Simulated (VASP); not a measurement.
AlAu3: single point with PBE

AlAu3:

```
Al Au
1.0
    -2.69979    2.69979    2.69979
     2.69979   -2.69979    2.69979
     2.69979    2.69979   -2.69979
Al Au
1 3
Direct
  0.00000 0.00000 0.00000
  0.50000 0.50000 0.00000
  0.50000 0.00000 0.50000
  0.00000 0.50000 0.50000
```

```
Program                : VASP 6.6.1
Task                   : single point
Functional             : PBE
Potentials or basis    : VASP PAW PBE potentials, release 64 (Al, Au)
Cutoff                 : 520 eV
k mesh                 : 6 × 6 × 6
Occupations            : gaussian, width 0.1 eV
Spin                   : no spin polarisation
Dipole correction      : no
Further INCAR settings : ALGO = Normal; EDIFF = 1e-07; NBANDS = 26
```

The pressure is -0.1 GPa and the band gap on the k mesh is zero (band 18 reaches 8.28 eV, above the bottom of band 19 at 5.38 eV).

Levels at points of the mesh, in eV from the Fermi level:
| k point | band 15 | band 16 | band 17 | band 18 | band 19 | band 20 | band 21 | band 22 |
| --- | --- | --- | --- | --- | --- | --- | --- | --- |
| (0.00, 0.00, 0.00) | -2.87 | -1.18 | 0.74 | 0.74 | 0.74 | 2.98 | 2.98 | 2.98 |
| (0.50, 0.00, 0.00) | -3.51 | -3.22 | -3.09 | -0.47 | 1.20 | 1.75 | 2.15 | 5.72 |
| (0.50, 0.50, 0.50) | -2.87 | -2.41 | -2.41 | -2.41 | 0.28 | 0.28 | 0.52 | 6.10 |

It took 22 s on 1 thread of AMD EPYC 9R45 (Zen 5), on a shared host, peak memory 0.18 GiB.

Caveat: spin-orbit coupling is left out, which moves the levels of the heavy elements.
